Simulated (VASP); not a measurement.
Input of a VASP 6.6.1 run:

The input INCAR:

```
  PREC = Accurate
  ENCUT = 500
  EDIFF = 1E-6
  ISMEAR = 0
  SIGMA = 0.1
  LREAL = False
  LASPH = True
  NELM = 200
  ALGO = Normal
  ISIF = 2
  LWAVE = False
  LCHARG = True
  GGA = PE
  LELF = True
  LVHAR = True
  NBANDS = 24
  GGA_COMPAT = False
  LMAXMIX = 6
```

KPOINTS

```
Automatic mesh
0
Gamma
  4 4 4
```

Contents of POSCAR:

```
HoS4
1.0
    5.0804690700      0.0000000000      0.0000000000
    0.0000000000      5.0804690700      0.0000000000
    0.0000000000      0.0000000000      5.0804690700
Ho S
1 4
Direct
    0.0000000000      0.0000000000      0.0000000000
    0.5000000000      0.5000000000      0.5000000000
    0.5000000000      0.0000000000      0.0000000000
    0.0000000000      0.5000000000      0.0000000000
    0.0000000000      0.0000000000      0.5000000000
```

Potentials or basis: VASP PAW PBE potentials, release 64 (Ho_3, S), 4f in core.

Launch:

```bash
$ cat potpaw_PBE.64/Ho_3/POTCAR potpaw_PBE.64/S/POTCAR > POTCAR
$ mpirun -np 1 vasp_std > vasp.out
```

Estimate the band gap on the k mesh.

zero (an odd number of electrons rules out a gap without spin polarisation).

What does it give for the pressure?

3.5 GPa.

Caveat: the cell stands under pressure; spin-orbit coupling is left out, which moves the levels of the heavy elements; the 4f electrons are frozen in the core, so they carry no moment and show no levels; the run has no spin polarisation. Spin polarisation is off, so any magnetic state and its effect on volume and gap are missing.

Cost: the PBE single point behind this (5 atoms in its input) took 31 s of wall time on one MPI rank of AMD EPYC 9R45 (Zen 5). The host was shared, so the time is rough.
